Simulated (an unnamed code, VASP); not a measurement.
# One calculation of TiO3, two programs

```
Ti O
1.0
     3.96746   -0.02953    0.03158
    -0.02953    3.95035   -0.03131
     0.03375   -0.03347    4.24170
Ti O
1 3
Direct
  0.50013 0.49711 0.53119
  0.49602 0.49942 0.12317
  0.50468 0.99784 0.61817
  0.00473 0.49852 0.61074
```

Alike in both runs: task single point; functional r2SCAN; k mesh 5 × 5 × 4; no spin polarisation.

```csv
,VASP,unnamed code
version,VASP 6.6.1,unnamed code
potentials or method,"VASP PAW PBE potentials, release 64 (Ti_sv, O)",PAW plane waves
plane-wave cutoff (eV),580,500
occupations,"fermi-dirac, width 0.1 eV",fermi-dirac
valence electrons in the cell,30,30
```

|  | VASP | unnamed code | unnamed code less VASP |
| --- | --- | --- | --- |
| pressure (GPa) | -10.4 | -10.9 | -0.45 |
| traceless stress, the component that is largest in VASP (GPa) | 3.55 | 3.09 | -0.461 |
| rms of the force components (eV/Å) | 0.633 | 0.529 | -0.1036 |

VASP's potentials were made for PBE, not for r2SCAN. Atom by atom the forces differ by 0.133 eV/Å (rms over components).

The k mesh is coarse, so the values compare programs but aren't converged.
